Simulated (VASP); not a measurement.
# Ta4N3 in VASP: single point with PBEsol

Aim: the single point of Ta4N3 with PBEsol.

Program: VASP 6.6.1. These are calculated values, not measurements. Logs are shortened: lines on timing, memory, paths and dates and some standing lists are left out, and cuts for length are marked.

### 1 The cell of the first run

The cell holds a slab with vacuum, 7 atoms: a = 2.926 Å, b = 2.926 Å, c = 29.604 Å, α = 90.00°, β = 90.00°, γ = 120.00°.

### 2 Single point, PBEsol

INCAR reads:

```
PREC     = Accurate       # precision mode
ENCUT    = 520            # plane-wave cutoff, eV
EDIFF    = 1E-6           # SCF threshold, eV
ISMEAR   = 1              # smearing method
SIGMA    = 0.1            # smearing width, eV
LREAL    = F              # projectors in reciprocal space
LASPH    = T              # aspherical terms in the spheres
NELM     = 120            # most SCF steps
ALGO     = Normal         # electronic algorithm
ISIF     = 2              # what is computed and relaxed
LWAVE    = F              # write WAVECAR
LCHARG   = T              # write CHGCAR
LDIPOL   = T            
IDIPOL   = 3            
DIPOL    = 0.5 0.5 0.348
GGA      = PS             # functional
LELF     = T              # ELF
LVHAR    = T            
LVACPOTAV= T            
NBANDS   = 38             # bands
GGA_COMPAT= F            
NELMDL   = -8
```

KPOINTS reads:

```
regular mesh
0
Gamma
  21 21 1
```

POSCAR reads:

```
Ta4N3
1.0
    2.9261087191      0.0000000000      0.0000000000
   -1.4630543596      2.5340844850      0.0000000000
    0.0000000000      0.0000000000     29.6040166099
Ta N
4 3
Direct
    0.0000000000      0.0000000000      0.2026752004
    0.0000000000      0.0000000000      0.2992524262
    0.0000000000      0.0000000000      0.3965068834
    0.0000000000      0.0000000000      0.4934034717
    0.3333333333      0.6666666667      0.2517533288
    0.3333333333      0.6666666667      0.3479458912
    0.3333333333      0.6666666667      0.4443841949
```

Potentials or basis: VASP PAW PBE potentials, release 64 (Ta_pv, N).

On the command line:

```sh
cat potpaw_PBE.64/Ta_pv/POTCAR potpaw_PBE.64/N/POTCAR > POTCAR
mpirun -np 1 vasp_std > vasp.out
```

OUTCAR:

```text
PREC = Accurate
   ENCUT = 520
   EDIFF = 1E-6
   ISMEAR = 1
   LREAL = F
   LASPH = T
   NELM = 120
   ISIF = 2
   GGA = PS
   NELMDL = -8

 ion  position               nearest neighbor table
   1  0.000  0.000  0.203-   5 2.23   5 2.23   5 2.23   2 2.86
   2  0.000  0.000  0.299-   5 2.20   5 2.20   5 2.20   6 2.22   6 2.22   6 2.22   1 2.86   3 2.88

   3  0.000  0.000  0.397-   7 2.21   7 2.21   7 2.21   6 2.22   6 2.22   6 2.22   4 2.87   2 2.88

   4  0.000  0.000  0.493-   7 2.23   7 2.23   7 2.23   3 2.87
   5  0.333  0.667  0.252-   2 2.20   2 2.20   2 2.20   1 2.23   1 2.23   1 2.23
   6  0.333  0.667  0.348-   3 2.22   3 2.22   3 2.22   2 2.22   2 2.22   2 2.22
   7  0.333  0.667  0.444-   3 2.21   3 2.21   3 2.21   4 2.23   4 2.23   4 2.23

  LATTYP: Found a hexagonal cell.
 ALAT       =     2.9261087191
 C/A-ratio  =    10.1171964038

  Lattice vectors:

 A1 = (   2.9261087191,   0.0000000000,   0.0000000000)
 A2 = (  -1.4630543596,   2.5340844850,   0.0000000000)
 A3 = (   0.0000000000,   0.0000000000,  29.6040166099)

Analysis of symmetry for initial positions (statically):
=====================================================================
 Subroutine PRICEL returns:
 Original cell was already a primitive cell.

 Routine SETGRP: Setting up the symmetry group for a
 hexagonal supercell.

 Subroutine GETGRP returns: Found  6 space group operations
 (whereof  6 operations were pure point group operations)
 out of a pool of 24 trial point group operations.

The static configuration has the point symmetry C_3v.

Analysis of symmetry for dynamics (positions and initial velocities):
=====================================================================
 Subroutine PRICEL returns:
 Original cell was already a primitive cell.

 Routine SETGRP: Setting up the symmetry group for a
 hexagonal supercell.

 Subroutine GETGRP returns: Found  6 space group operations
 (whereof  6 operations were pure point group operations)
 out of a pool of 24 trial point group operations.

The dynamic configuration has the point symmetry C_3v.

 Subroutine INISYM returns: Found  6 space group operations
 (whereof  6 operations are pure point group operations),
 and found     1 'primitive' translations

----------------------------------------------------------------------------------------

                                     Primitive cell

  volume of cell :     219.5140

  direct lattice vectors                    reciprocal lattice vectors
     2.926108719  0.000000000  0.000000000     0.341750801  0.197309917  0.000000000
    -1.463054360  2.534084485  0.000000000     0.000000000  0.394619834  0.000000000
     0.000000000  0.000000000 29.604016610     0.000000000  0.000000000  0.033779200

  length of vectors
     2.926108719  2.926108719 29.604016610     0.394619834  0.394619834  0.033779200

  position of ions in fractional coordinates (direct lattice)
     0.000000000  0.000000000  0.202675200
     0.000000000  0.000000000  0.299252426
     0.000000000  0.000000000  0.396506883
     0.000000000  0.000000000  0.493403472
     0.333333333  0.666666667  0.251753329
     0.333333333  0.666666667  0.347945891
     0.333333333  0.666666667  0.444384195

  ion indices of the primitive-cell ions
   primitive index   ion index
                 1           1
                 2           2
                 3           3
                 4           4
                 5           5
                 6           6
                 7           7

----------------------------------------------------------------------------------------

 KPOINTS: regular mesh

Automatic generation of k-mesh.
 Grid dimensions read from file:
 generate k-points for:   21   21    1

 Generating k-lattice:

  Cartesian coordinates                     Fractional coordinates (reciprocal lattice)
     0.016273848  0.009395710  0.000000000     0.047619048 -0.000000000  0.000000000
     0.000000000  0.018791421  0.000000000     0.000000000  0.047619048  0.000000000
     0.000000000  0.000000000  0.033779200     0.000000000  0.000000000  1.000000000

  Length of vectors
     0.018791421  0.018791421  0.033779200

  Shift w.r.t. Gamma in fractional coordinates (k-lattice)
     0.000000000  0.000000000  0.000000000

 Subroutine IBZKPT returns following result:
 ===========================================

 Found     48 irreducible k-points:

 Following reciprocal coordinates:
            Coordinates               Weight
  0.000000  0.000000  0.000000      1.000000
  0.047619  0.000000  0.000000      6.000000
  0.095238  0.000000  0.000000      6.000000
  0.142857  0.000000  0.000000      6.000000
  0.190476  0.000000  0.000000      6.000000
  0.238095  0.000000  0.000000      6.000000
[... 16 lines left out ...]
  0.142857  0.095238  0.000000     12.000000
  0.190476  0.095238  0.000000     12.000000
 [... further k-points ...]
   k-points           NKPTS =     48   k-points in BZ     NKDIM =     48   number of bands    NBANDS=     38
   number of dos      NEDOS =    301   number of ions     NIONS =      7
   total plane-waves  NPLWV = 129024
   dimension x,y,z NGX =    24 NGY =   24 NGZ =  224
   dimension x,y,z NGXF=    48 NGYF=   48 NGZF=  448
   ions per type =               4   3
   NGX,Y,Z   is equivalent  to a cutoff of  13.64, 13.64, 12.58 a.u.
   NGXF,Y,Z  is equivalent  to a cutoff of  27.27, 27.27, 25.16 a.u.
 SYSTEM =  unknown system
   PREC   = accura    normal or accurate (medium, high low for compatibility)
   ISTART =      0    job   : 0-new  1-cont  2-samecut
   ICHARG =      2    charge: 1-file 2-atom 10-const
   ISPIN  =      1    spin polarized calculation?
   LNONCOLLINEAR =      F non collinear calculations
   LSORBIT =      F    spin-orbit coupling
   LASPH  =      T    aspherical Exc in radial PAW
   ENCUT  =  520.0 eV  38.22 Ry    6.18 a.u.   5.44  5.44 55.04*2*pi/ulx,y,z
   NELM   =    120;   NELMIN=  2; NELMDL= -8     # of ELM steps
   EDIFF  = 0.1E-05   stopping-criterion for ELM
   LREAL  =      F    real-space projection
[... 7 lines left out ...]
   TEBEG  =    0.0;   TEEND  =   0.0 temperature during run
   PSTRESS=    0.0 pullay stress
   NELECT =      59.0000    total number of electrons
   NUPDOWN=      -1.0000    fix difference up-down
   EMIN   =  10.00;   EMAX   =-10.00  energy-range for DOS
   EFERMI =   0.00;   METHOD = LEGACY
   ISMEAR =     1;   SIGMA  =   0.10  broadening in eV -4-tet -1-fermi 0-gaus
   EFERMI_NEDOS =   21; number of points for ismear=-14 and -15
   IALGO  =     38    algorithm
   IMIX   =      4    mixing-type and parameters
     AMIX     =   0.40;   BMIX     =  1.00
     AMIX_MAG =   1.60;   BMIX_MAG =  1.00
  volume/ion in A,a.u.               =      31.36       211.62
  Fermi-wavevector in a.u.,A,eV,Ry     =   1.056505  1.996504 15.186853  1.116202
  Thomas-Fermi vector in A             =   2.191743
   LORBIT       =      0    0 simple, 1 ext, 2 COOP (PROOUT), +10 PAW based schemes
   GGA     = PS    functional components
   LHFCALC =     F    Hartree Fock is set to
   AEXX    =    0.0000 exact exchange contribution
   IVDW    =     0    specifies the selected vdW correction
   LEPSILON=     F    determine dielectric tensor
   LRPA    =     F    only Hartree local field effects (RPA)
 non-spin polarized calculation
 Methfessel and Paxton  Order N= 1 SIGMA  =   0.10
  energy-cutoff  :      520.00
  volume of cell :      219.51
 maximum number of plane-waves:      6015
 NGX is ok and might be reduce to    24
   NGX = 11   NGY = 11   NGZ =111

 dipolmoment           0.000000      0.000000     -0.004070 electrons x Angstroem

 number of electron      59.0000004 magnetization

 dipolmoment           0.000000      0.000000      0.000193 electrons x Angstroem

 Free energy of the ion-electron system (eV)
  ---------------------------------------------------
  ext. energy  EPLUGINS =         0.00000000
  ---------------------------------------------------
  free energy    TOTEN  =       -80.81224432 eV

  energy without entropy =      -80.81452262  energy(sigma->0) =      -80.81300375

 E-fermi :  -0.3443     XC(G=0):  -5.7321

 val. band max:       -0.3553025364   @ k =   0.3810   0.2381   0.0000
 cond. band min:      -0.3225710384   @ k =   0.0476   0.0476   0.0000
 fundamental gap:      0.0327314980
 Fermi energy:        -0.3442599706

 k-point     1 :       0.0000    0.0000    0.0000
  band No.  band energies     occupation
      1     -35.7963      2.00000
      2     -35.4420      2.00000
      3     -35.0421      2.00000
      4     -34.9207      2.00000
      5     -34.7053      2.00000
      6     -34.7053      2.00000
[... 30 lines left out ...]
     37       2.1613      0.00000
     38       2.1613      0.00000

 k-point     2 :       0.0476    0.0000    0.0000
  band No.  band energies     occupation
      1     -35.7906      2.00000
      2     -35.4375      2.00000
      3     -35.0388      2.00000
      4     -34.9176      2.00000
      5     -34.7310      2.00000
      6     -34.7108      2.00000
[... 30 lines left out ...]
     37       2.1189      0.00000
     38       2.1545      0.00000

 k-point     3 :       0.0952    0.0000    0.0000
  band No.  band energies     occupation
      1     -35.7742      2.00000
      2     -35.4242      2.00000
      3     -35.0293      2.00000
      4     -34.9084      2.00000
      5     -34.8049      2.00000
      6     -34.7587      2.00000
[... 30 lines left out ...]
     37       2.1451      0.00000
     38       2.2254      0.00000

 k-point     4 :       0.1429    0.0000    0.0000
  band No.  band energies     occupation
      1     -35.7482      2.00000
      2     -35.4034      2.00000
      3     -35.0167      2.00000
      4     -34.9167      2.00000
      5     -34.8940      2.00000
      6     -34.8676      2.00000
[... 30 lines left out ...]
     37       2.2337      0.00000
     38       2.6195      0.00000
[... 703 lines left out ...]
      4     -34.9654      2.00000
      5     -34.9223      2.00000
      6     -34.8857      2.00000
[... 30 lines left out ...]
     37       2.5367      0.00000
     38       2.8302      0.00000

 k-point    23 :       0.1429    0.0952    0.0000
  band No.  band energies     occupation
      1     -35.7016      2.00000
      2     -35.3667      2.00000
      3     -35.1124      2.00000
      4     -35.0439      2.00000
      5     -34.9789      2.00000
      6     -34.8681      2.00000
[... 30 lines left out ...]
     37       2.7719      0.00000
     38       3.1830      0.00000

 k-point    24 :       0.1905    0.0952    0.0000
  band No.  band energies     occupation
      1     -35.6655      2.00000
      2     -35.3402      2.00000
      3     -35.2513      2.00000
      4     -35.1761      2.00000
      5     -34.9597      2.00000
      6     -34.8527      2.00000
[... 30 lines left out ...]
     37       2.9633      0.00000
     38       3.0488      0.00000

 [... further k-points ...]

------------------------ aborting loop because EDIFF is reached ----------------------------------------

  FORCE on cell =-STRESS in cart. coord.  units (eV):
  Direction    XX          YY          ZZ          XY          YZ          ZX
  --------------------------------------------------------------------------------------
  -------------------------------------------------------------------------------------
  Total       -3.9989916     -3.9989916     -0.0049508      0.0000000     -0.0000000      0.0000000
  in kB      -29.1876333    -29.1876333     -0.0361347      0.0000000     -0.0000000      0.0000000
  external PRESSURE =     -19.4704671 kB  Pullay stress =       0.0000000 kB

 VOLUME and BASIS-vectors are now :
 -----------------------------------------------------------------------------
  energy-cutoff  :      520.00
  volume of cell :      219.51
      direct lattice vectors                 reciprocal lattice vectors
     2.926108719  0.000000000  0.000000000     0.341750801  0.197309917  0.000000000
    -1.463054360  2.534084485  0.000000000     0.000000000  0.394619834  0.000000000
     0.000000000  0.000000000 29.604016610     0.000000000  0.000000000  0.033779200

 POSITION                                       TOTAL-FORCE (eV/Angst)
 -----------------------------------------------------------------------------------
      0.00000      0.00000      6.00000        -0.000000     -0.000000     -0.019483
      0.00000      0.00000      8.85907        -0.000000      0.000000      0.024644
      0.00000      0.00000     11.73820         0.000000     -0.000000      0.179464
      0.00000      0.00000     14.60672         0.000000     -0.000000     -0.054359
     -0.00000      1.68939      7.45291         0.000000      0.000000     -0.049829
     -0.00000      1.68939     10.30060        -0.000000     -0.000000     -0.026095
     -0.00000      1.68939     13.15556        -0.000000     -0.000000     -0.054341
 -----------------------------------------------------------------------------------
    total drift:                                0.000000     -0.000000     -0.000226

  FREE ENERGIE OF THE ION-ELECTRON SYSTEM (eV)
  ---------------------------------------------------
  free  energy   TOTEN  =       -80.8122443177 eV

  energy  without entropy=      -80.8145226182  energy(sigma->0) =      -80.81300375

 vacuum level on the upper side and lower side of the slab         4.832         4.827
```

It took 21 min on 1 thread of Oxide Virtual Turin-like, shared host; peak memory 0.51 GiB.

What came out:

* Free energy: -80.8122 eV
* Largest force: 0.179 eV/Å
* Band gap on the k mesh: zero (an odd number of electrons rules out a gap without spin polarisation)

Forces in eV/Å, atoms in the order of the input:
```
Ta   0.000  0.000 -0.019
Ta   0.000  0.000  0.025
Ta   0.000  0.000  0.179
Ta   0.000  0.000 -0.054
N    0.000  0.000 -0.050
N    0.000  0.000 -0.026
N    0.000  0.000 -0.054
```

Caveat: the PAW data sets were made with another functional, which shifts forces and pressure a little; spin-orbit coupling is left out, which moves the levels of the heavy elements; an odd number of electrons without spin polarisation forces a metal; a magnetic or distorted state may lie lower.

The gap in the log of VASP goes by the Fermi energy; the results here count the filled bands.